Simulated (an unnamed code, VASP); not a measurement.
## Two plane-wave programs on Sb

```
Sb
1.0
     3.41954    0.00000    0.00000
    -1.70977    2.96140    0.00000
     0.00000    0.00000    5.25005
Sb
2
Direct
  0.33333 0.66667 0.25000
  0.66667 0.33333 0.75000
```

Change from the starting cell: strain +0.015 along x and y, -0.015 along z, atoms carried along.

Alike in both runs: task single point; functional PBE; dispersion D3(BJ); k mesh 18 × 18 × 10; occupations gaussian, width 0.15 eV; no spin polarisation.

```csv
,VASP,unnamed code
version,VASP 6.6.1,unnamed code
potentials or method,"VASP PAW PBE potentials, release 64 (Sb)","scalar-relativistic, plane waves, PAW"
plane-wave cutoff (eV),520,420
valence electrons in the cell,10,30
```

|  | VASP | unnamed code | unnamed code less VASP |
| --- | --- | --- | --- |
| gap on the k mesh at the Fermi level (eV) | none | none | - |
| pressure (GPa) | -1.2 | -1.1 | +0.14 |
| traceless stress, the component that is largest in VASP (GPa) | 0.21 | 0.23 | +0.018 |

A gap of «none» marks a metal or a gap that the smearing closes. VASP's potentials hold 10 valence electrons a cell and the unnamed code's 30, so a difference there can come from the potentials and not from the codes.

Neither program's run includes spin-orbit coupling.
